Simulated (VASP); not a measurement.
Runs of VASP 6.6.1 on Si. The structure is that of space group I4_1/amd (No. 141), or close to it. The cells are those of the table. 

| cell | gap on the mesh (eV) | pressure (GPa) |
| --- | --- | --- |
| a = 3.853, b = 3.853, c = 3.533 Å, angles 62.7, 62.7, 54.6°, 2 atoms | none | (a) |
| a = 3.690, b = 3.690, c = 3.533 Å, angles 61.4, 61.4, 57.2°, 2 atoms | none | (b) |
| a = 3.843, b = 3.843, c = 3.687 Å, angles 61.3, 61.3, 57.3°, 2 atoms | 0.06 | 6.2 |
| a = 3.770, b = 3.770, c = 3.533 Å, angles 62.1, 62.1, 55.9°, 2 atoms | none | 17.0 |
| a = 3.611, b = 3.611, c = 3.687 Å, angles 59.3, 59.3, 61.4°, 2 atoms | none | 24.2 |
| a = 3.690, b = 3.690, c = 3.840 Å, angles 58.6, 58.6, 62.7°, 2 atoms | none | 11.2 |
| a = 3.764, b = 3.764, c = 3.840 Å, angles 59.3, 59.3, 61.3°, 2 atoms | 0.07 | 6.2 |

Alike in all rows: task single point; level PBE; potentials or basis VASP PAW PBE potentials, release 64 (Si); no spin polarisation; k mesh 10 × 10 × 10; cutoff (eV) 500; smearing gaussian 0.05 eV.

Q: Fill in the values left out.

A: (a) 10.9; (b) 24.1.

Caveats: semilocal functionals underestimate gaps, and a narrow one can read as zero (at least some runs); the cell stands under pressure (at least some runs); the stress differs along the axes, from -1 to 17 GPa (at least some runs); the stress differs along the axes, from 19 to 27 GPa (at least some runs); the stress differs along the axes, from 0 to 9 GPa (at least some runs); the stress differs along the axes, from 8 to 22 GPa (at least some runs); the stress differs along the axes, from 9 to 15 GPa (at least some runs).

A k mesh can miss the band edges.

A gap of «none» marks levels without a gap at the run's occupations.

Cost: 6 timed runs behind this (PBE single point; inputs of 2 atoms) took 16 to 23 s of wall time each (median 21 s), on one MPI rank of Intel Xeon Platinum 8488C (Sapphire Rapids). Launch command: `mpirun -np 1 vasp_std > vasp.out`. The hosts were shared, so the times are rough.
